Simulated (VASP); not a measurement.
H6C2O: single point with r2SCAN+D3(BJ)

System: H6C2O.

```
CELL_PARAMETERS angstrom
7.52907 0.00000 0.00000
0.00000 7.52907 0.00000
0.00000 0.00000 7.52907
ATOMIC_POSITIONS crystal
C 0.39515 0.26362 0.67000
C 0.23782 0.15977 0.60658
C 0.73129 0.71168 0.72276
C 0.89618 0.71896 0.83593
C 0.34291 0.86162 0.11881
C 0.23935 0.68868 0.17549
C 0.70014 0.28350 0.19332
C 0.82229 0.14848 0.10495
O 0.22258 0.00657 0.71286
O 0.04616 0.66634 0.72996
O 0.24913 0.57906 0.03124
O 0.00144 0.17896 0.16748
H 0.13780 0.91990 0.65975
H 0.12183 0.24237 0.62308
H 0.25560 0.11910 0.47117
H 0.40325 0.39378 0.61350
H 0.38278 0.28066 0.81371
H 0.52434 0.20005 0.65104
H 0.13392 0.64542 0.81857
H 0.92460 0.84924 0.89044
H 0.90071 0.64401 0.95814
H 0.62162 0.75458 0.80997
H 0.74352 0.80087 0.61522
H 0.72345 0.58224 0.66320
H 0.21622 0.46133 0.06629
H 0.30471 0.62457 0.29725
H 0.09532 0.71134 0.20891
H 0.32328 0.96781 0.21987
H 0.47565 0.82555 0.10968
H 0.27481 0.91240 0.00230
H 0.07793 0.09866 0.10509
H 0.78668 0.01203 0.13391
H 0.79946 0.16884 0.95088
H 0.55723 0.25417 0.16423
H 0.70786 0.28059 0.34190
H 0.74928 0.41300 0.15046
```

```yaml
Program: VASP 6.6.1
Task: single point
Functional: r2SCAN
Dispersion: D3(BJ)
Potentials_or_basis: VASP PAW PBE potentials, release 64 (C, O, H)
Cutoff: 580 eV
k_mesh: 1 × 1 × 1
Occupations: fermi-dirac, width 0.02 eV
Spin: no spin polarisation
```

- Pressure: 0.0 GPa
- Largest force: 4.066 eV/Å
- Band gap on the k mesh: 5.28 eV
- Dispersion energy per atom: -0.016 eV

Forces on the atoms (eV/Å):
```
C    0.566 -0.242  0.909
C    0.455  0.098  0.254
C    0.260  0.060  1.865
C    0.852  0.294 -0.443
C   -3.557 -0.063  1.970
C    0.339  1.757  2.364
C   -0.140 -0.621  1.034
C   -0.535  0.683 -1.370
O   -0.851 -1.421  0.142
O   -0.737  0.287 -0.528
O    0.328 -1.438 -1.837
O   -0.672  0.383 -0.440
H    0.831  0.601  0.559
H   -0.608  0.326 -0.291
H   -0.151  0.063 -0.913
H   -0.123  0.673 -0.404
H   -0.044  0.137  0.087
H   -0.128 -0.293 -0.230
H    1.203 -0.383  0.451
H   -0.226  0.940 -0.292
H   -0.711 -1.042  0.205
H   -0.180 -0.532 -0.667
H    0.115  1.077 -0.876
H   -0.587 -0.665  0.159
H   -0.259 -0.506 -0.054
H   -0.579  0.659 -0.962
H    0.818  0.302  0.075
H    0.364 -0.580 -0.121
H    1.866 -0.113 -0.639
H    0.645 -0.096 -0.671
H    0.252 -0.273 -0.243
H   -0.229 -0.346  0.140
H    0.867 -0.315  1.862
H    0.920  0.504 -0.284
H    0.248 -0.126 -0.773
H   -0.612  0.213 -0.037
```

Stress tensor (GPa, compression positive):
```
-0.68 -0.51 -0.48
-0.51  1.21  0.19
-0.48  0.19 -0.47
```

Levels at points of the mesh, in eV from the valence-band top:
```
           k point  band 36  band 37  band 38  band 39  band 40  band 41  band 42  band 43  band 44  band 45
(0.00, 0.00, 0.00)    -1.50    -0.63    -0.58    -0.08     0.00     5.28     6.46     6.84     6.97     7.14
```

Run time: 3.8 min on 1 thread of Intel Xeon 8481C, on a shared host, peak memory 0.54 GiB.

Caveat: the k points lie up to 0.83 Å⁻¹ apart; the atoms stand as in a frame of molecular dynamics; the PAW data sets were made with another functional, which shifts forces and pressure a little.
